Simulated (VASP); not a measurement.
## LiBr: single point with PBE

LiBr:

```
Li Br
1.0
     0.00000    2.66447    2.66447
     2.66447    0.00000    2.66447
     2.66447    2.66447    0.00000
Li Br
1 1
Direct
  0.00000 0.00000 0.00000
  0.50000 0.50000 0.50000
```

| Property | Result |
| --- | --- |
| Program | VASP 6.6.1 |
| Task | single point |
| Functional | PBE |
| Potentials or basis | VASP PAW PBE potentials, release 64 (Li_sv, Br) |
| Cutoff | 750 eV |
| k mesh | 2 × 2 × 2 |
| Occupations | gaussian, width 0.01 eV |
| Spin | no spin polarisation |

```
Pressure               : 10.0 GPa
Band gap on the k mesh : 5.31 eV, direct
```

Levels at points of the mesh, in eV from the valence-band top:
```
           k point  band 1  band 2  band 3  band 4  band 5  band 6  band 7  band 8  band 9  band 10
(0.00, 0.00, 0.00)  -44.76  -13.73    0.00    0.00    0.00    5.31   10.43   10.43   10.43    12.43
(0.50, 0.00, 0.00)  -44.76  -13.12   -3.37   -0.31   -0.31    5.55    7.91    7.91   12.68    14.33
(0.50, 0.50, 0.00)  -44.76  -12.86   -3.41   -1.37   -1.37    6.20    6.82   12.42   12.93    12.93
```

It took 7.7 s on 1 thread of Intel Xeon 8259CL, with other jobs on the host, peak memory 0.19 GiB.

Caveat: the k points lie up to 1.02 Å⁻¹ apart. PBE gaps usually lie below the measured ones, often by a third to a half.
